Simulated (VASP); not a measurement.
# Ir (Im-3m) in VASP: single point with PBEsol

Aim: the single point of Ir with PBEsol.

All numbers are computed with VASP 6.6.1; they aren't measurements. Logs are shortened: lines on timing, memory, paths and dates and some standing lists are left out, and cuts for length are marked.

### Step 1. The cell of the first run

The structure is cubic, space group Im-3m (No. 229). Conventional cell: a = 3.076 Å, b = 3.076 Å, c = 3.076 Å, α = 90.00°, β = 90.00°, γ = 90.00°. Ir (site symmetry m-3m) has 14 Ir at 2.66 to 3.08 Å within 3.5 Å.

This isn't the form of Ir at room conditions, which is fcc.

### Step 2. Single point, PBEsol

INCAR

```
SYSTEM = Ir
ALGO = Normal
EDIFF = 1E-6
ENCUT = 500
GGA = PS
GGA_COMPAT = .FALSE.
ISIF = 2
ISMEAR = 0
LASPH = .TRUE.
LCHARG = .TRUE.
LELF = .TRUE.
LREAL = .FALSE.
LVHAR = .TRUE.
LWAVE = .FALSE.
NBANDS = 10
NELM = 120
PREC = Accurate
SIGMA = 0.1
```

KPOINTS

```
k-points
0
G
  20 20 20
  0 0 0
```

POSCAR

```
Ir
1.0
   -1.5380992567      1.5380992567      1.5380992567
    1.5380992567     -1.5380992567      1.5380992567
    1.5380992567      1.5380992567     -1.5380992567
Ir
1
Direct
    0.0000000000      0.0000000000      0.0000000000
```

Potentials or basis: VASP PAW PBE potentials, release 64 (Ir).

The run is started by

```sh
$ cat potpaw_PBE.64/Ir/POTCAR > POTCAR
$ mpirun -np 1 vasp_std > vasp.out
```

OUTCAR:

```text
SYSTEM = Ir
   EDIFF = 1E-6
   ENCUT = 500
   GGA = PS
   ISIF = 2
   ISMEAR = 0
   LASPH = .TRUE.
   LREAL = .FALSE.
   NELM = 120
   PREC = Accurate

 ion  position               nearest neighbor table
   1  0.000  0.000  0.000-

  LATTYP: Found a body centered cubic cell.
 ALAT       =     3.0761985134

  Lattice vectors:

 A1 = (  -1.5380992567,   1.5380992567,   1.5380992567)
 A2 = (   1.5380992567,  -1.5380992567,   1.5380992567)
 A3 = (   1.5380992567,   1.5380992567,  -1.5380992567)

Analysis of symmetry for initial positions (statically):
=====================================================================
 Subroutine PRICEL returns:
 Original cell was already a primitive cell.

 Routine SETGRP: Setting up the symmetry group for a
 body centered cubic supercell.

 Subroutine GETGRP returns: Found 48 space group operations
 (whereof 48 operations were pure point group operations)
 out of a pool of 48 trial point group operations.

The static configuration has the point symmetry O_h .

Analysis of symmetry for dynamics (positions and initial velocities):
=====================================================================
 Subroutine PRICEL returns:
 Original cell was already a primitive cell.

 Routine SETGRP: Setting up the symmetry group for a
 body centered cubic supercell.

 Subroutine GETGRP returns: Found 48 space group operations
 (whereof 48 operations were pure point group operations)
 out of a pool of 48 trial point group operations.

The dynamic configuration has the point symmetry O_h .

 Subroutine INISYM returns: Found 48 space group operations
 (whereof 48 operations are pure point group operations),
 and found     1 'primitive' translations

----------------------------------------------------------------------------------------

                                     Primitive cell

  volume of cell :      14.5550

  direct lattice vectors                    reciprocal lattice vectors
    -1.538099257  1.538099257  1.538099257     0.000000000  0.325076550  0.325076550
     1.538099257 -1.538099257  1.538099257     0.325076550  0.000000000  0.325076550
     1.538099257  1.538099257 -1.538099257     0.325076550  0.325076550  0.000000000

  length of vectors
     2.664066060  2.664066060  2.664066060     0.459727666  0.459727666  0.459727666

  position of ions in fractional coordinates (direct lattice)
     0.000000000  0.000000000  0.000000000

  ion indices of the primitive-cell ions
   primitive index   ion index
                 1           1

----------------------------------------------------------------------------------------

 KPOINTS: k-points

Automatic generation of k-mesh.
 Grid dimensions read from file:
 generate k-points for:   20   20   20

 Generating k-lattice:

  Cartesian coordinates                     Fractional coordinates (reciprocal lattice)
     0.000000000  0.016253828  0.016253828     0.050000000  0.000000000  0.000000000
     0.016253828  0.000000000  0.016253828     0.000000000  0.050000000  0.000000000
     0.016253828  0.016253828  0.000000000     0.000000000  0.000000000  0.050000000

  Length of vectors
     0.022986383  0.022986383  0.022986383

  Shift w.r.t. Gamma in fractional coordinates (k-lattice)
     0.000000000  0.000000000  0.000000000

 Subroutine IBZKPT returns following result:
 ===========================================

 Found    256 irreducible k-points:

 Following reciprocal coordinates:
            Coordinates               Weight
  0.000000  0.000000  0.000000      1.000000
  0.050000  0.000000  0.000000     12.000000
  0.100000  0.000000  0.000000     12.000000
  0.150000  0.000000  0.000000     12.000000
  0.200000  0.000000  0.000000     12.000000
  0.250000  0.000000  0.000000     12.000000
[... 16 lines left out ...]
  0.200000  0.100000  0.000000     48.000000
  0.250000  0.100000 -0.000000     48.000000
 [... further k-points ...]
   k-points           NKPTS =    256   k-points in BZ     NKDIM =    256   number of bands    NBANDS=     10
   number of dos      NEDOS =    301   number of ions     NIONS =      1
   total plane-waves  NPLWV =   8000
   dimension x,y,z NGX =    20 NGY =   20 NGZ =   20
   dimension x,y,z NGXF=    40 NGYF=   40 NGZF=   40
   ions per type =               1
   NGX,Y,Z   is equivalent  to a cutoff of  12.48, 12.48, 12.48 a.u.
   NGXF,Y,Z  is equivalent  to a cutoff of  24.96, 24.96, 24.96 a.u.
 SYSTEM =  Ir
   PREC   = accura    normal or accurate (medium, high low for compatibility)
   ISTART =      0    job   : 0-new  1-cont  2-samecut
   ICHARG =      2    charge: 1-file 2-atom 10-const
   ISPIN  =      1    spin polarized calculation?
   LNONCOLLINEAR =      F non collinear calculations
   LSORBIT =      F    spin-orbit coupling
   LASPH  =      T    aspherical Exc in radial PAW
   ENCUT  =  500.0 eV  36.75 Ry    6.06 a.u.   4.86  4.86  4.86*2*pi/ulx,y,z
   NELM   =    120;   NELMIN=  2; NELMDL= -5     # of ELM steps
   EDIFF  = 0.1E-05   stopping-criterion for ELM
   LREAL  =      F    real-space projection
   EDIFFG = 0.1E-04   stopping-criterion for IOM
   NSW    =      0    number of steps for IOM
   IBRION =     -1    ionic relax: 0-MD 1-quasi-New 2-CG
   NFREE  =      0    steps in history (QN), initial steepest desc. (CG)
   ISIF   =      2    stress and relaxation
   ISYM   =      2    0-nonsym 1-usesym 2-fastsym
   POTIM  = 0.5000    time-step for ionic-motion
   TEBEG  =    0.0;   TEEND  =   0.0 temperature during run
   PSTRESS=    0.0 pullay stress
   NELECT =       9.0000    total number of electrons
   NUPDOWN=      -1.0000    fix difference up-down
   EMIN   =  10.00;   EMAX   =-10.00  energy-range for DOS
   EFERMI =   0.00;   METHOD = LEGACY
   ISMEAR =     0;   SIGMA  =   0.10  broadening in eV -4-tet -1-fermi 0-gaus
   EFERMI_NEDOS =   21; number of points for ismear=-14 and -15
   IALGO  =     38    algorithm
   IMIX   =      4    mixing-type and parameters
     AMIX     =   0.40;   BMIX     =  1.00
     AMIX_MAG =   1.60;   BMIX_MAG =  1.00
  volume/ion in A,a.u.               =      14.56        98.22
  Fermi-wavevector in a.u.,A,eV,Ry     =   1.394712  2.635624 26.466359  1.945222
  Thomas-Fermi vector in A             =   2.518235
   LORBIT       =      0    0 simple, 1 ext, 2 COOP (PROOUT), +10 PAW based schemes
   GGA     = PS    functional components
   LHFCALC =     F    Hartree Fock is set to
   AEXX    =    0.0000 exact exchange contribution
   IVDW    =     0    specifies the selected vdW correction
   LEPSILON=     F    determine dielectric tensor
   LRPA    =     F    only Hartree local field effects (RPA)
 non-spin polarized calculation
 Gauss-broadening in eV      SIGMA  =   0.10
  energy-cutoff  :      500.00
  volume of cell :       14.56
 maximum number of plane-waves:       382
   NGX =  9   NGY =  9   NGZ =  9

 number of electron       9.0000000 magnetization

 Free energy of the ion-electron system (eV)
  ---------------------------------------------------
  ext. energy  EPLUGINS =         0.00000000
  ---------------------------------------------------
  free energy    TOTEN  =        -9.14938948 eV

  energy without entropy =       -9.13427891  energy(sigma->0) =       -9.14183419

 E-fermi :   9.5371     XC(G=0): -13.9183

 val. band max:        9.5332481846   @ k =   0.4000   0.1000   0.1000
 cond. band min:       9.5392176967   @ k =   0.2500   0.2500   0.1000
 fundamental gap:      0.0059695121
 Fermi energy:         9.5371421895

 k-point     1 :       0.0000    0.0000    0.0000
  band No.  band energies     occupation
      1      -1.1196      2.00000
      2       5.9299      2.00000
      3       5.9299      2.00000
      4       5.9299      2.00000
      5       8.9977      2.00000
      6       8.9977      2.00000
      7      26.4547      0.00000
      8      26.4547      0.00000
      9      26.4547      0.00000
     10      37.3561      0.00000

 k-point     2 :       0.0500    0.0000    0.0000
  band No.  band energies     occupation
      1      -1.0048      2.00000
      2       5.8764      2.00000
      3       5.9270      2.00000
      4       6.0314      2.00000
      5       8.9221      2.00000
      6       9.0011      2.00000
      7      26.5251      0.00000
      8      26.6154      0.00000
      9      26.6345      0.00000
     10      36.0629      0.00000

 k-point     3 :       0.1000    0.0000    0.0000
  band No.  band energies     occupation
      1      -0.6690      2.00000
      2       5.7242      2.00000
      3       5.9094      2.00000
      4       6.3324      2.00000
      5       8.7366      2.00000
      6       9.0132      2.00000
      7      26.6826      0.00000
      8      26.9918      0.00000
      9      27.1627      0.00000
     10      34.4129      0.00000

 k-point     4 :       0.1500    0.0000    0.0000
  band No.  band energies     occupation
      1      -0.1411      2.00000
      2       5.4960      2.00000
      3       5.8610      2.00000
      4       6.8227      2.00000
      5       8.5416      2.00000
      6       9.0389      2.00000
      7      26.7429      0.00000
      8      27.2197      0.00000
      9      28.0074      0.00000
     10      33.2287      0.00000
[... 222 lines left out ...]
 k-point    22 :       0.1500    0.1000   -0.0000
  band No.  band energies     occupation
      1       0.8139      2.00000
      2       5.2581      2.00000
      3       5.5005      2.00000
      4       7.9081      2.00000
      5       8.2635      2.00000
      6       9.2187      1.99999
      7      26.5271      0.00000
      8      26.7407      0.00000
      9      28.6579      0.00000
     10      31.4626      0.00000

 k-point    23 :       0.2000    0.1000    0.0000
  band No.  band energies     occupation
      1       1.4953      2.00000
      2       4.9820      2.00000
      3       5.4701      2.00000
      4       8.2591      2.00000
      5       8.7729      2.00000
      6       9.3168      1.99816
      7      25.0157      0.00000
      8      26.0142      0.00000
      9      29.5738      0.00000
     10      30.3718      0.00000

 k-point    24 :       0.2500    0.1000   -0.0000
  band No.  band energies     occupation
      1       2.0414      2.00000
      2       4.7180      2.00000
      3       5.6836      2.00000
      4       8.3851      2.00000
      5       9.3708      1.98137
      6       9.7727      0.00086
      7      23.1366      0.00000
      8      25.0534      0.00000
      9      28.9568      0.00000
     10      31.0090      0.00000

 [... further k-points ...]

------------------------ aborting loop because EDIFF is reached ----------------------------------------

  FORCE on cell =-STRESS in cart. coord.  units (eV):
  Direction    XX          YY          ZZ          XY          YZ          ZX
  --------------------------------------------------------------------------------------
  -------------------------------------------------------------------------------------
  Total        0.0770513      0.0770513      0.0770513      0.0000000      0.0000000      0.0000000
  in kB        8.4815913      8.4815913      8.4815913      0.0000000      0.0000000      0.0000000
  external PRESSURE =       8.4815913 kB  Pullay stress =       0.0000000 kB

 VOLUME and BASIS-vectors are now :
 -----------------------------------------------------------------------------
  energy-cutoff  :      500.00
  volume of cell :       14.56
      direct lattice vectors                 reciprocal lattice vectors
    -1.538099257  1.538099257  1.538099257     0.000000000  0.325076550  0.325076550
     1.538099257 -1.538099257  1.538099257     0.325076550  0.000000000  0.325076550
     1.538099257  1.538099257 -1.538099257     0.325076550  0.325076550  0.000000000

 POSITION                                       TOTAL-FORCE (eV/Angst)
 -----------------------------------------------------------------------------------
      0.00000      0.00000      0.00000        -0.000000     -0.000000      0.000000
 -----------------------------------------------------------------------------------
    total drift:                                0.000000     -0.000000      0.000000

  FREE ENERGIE OF THE ION-ELECTRON SYSTEM (eV)
  ---------------------------------------------------
  free  energy   TOTEN  =        -9.1493894754 eV

  energy  without entropy=       -9.1342789087  energy(sigma->0) =       -9.14183419
```

It took 21 s on 1 thread of Intel Xeon 8481C, shared host; peak memory 0.16 GiB.

What came out:

* Free energy: -9.1494 eV
* Pressure: 0.8 GPa
* Band gap on the k mesh: zero (an odd number of electrons rules out a gap without spin polarisation)

Caveat: the PAW data sets were made with another functional, which shifts forces and pressure a little; spin-orbit coupling is left out, which moves the levels of the heavy elements.
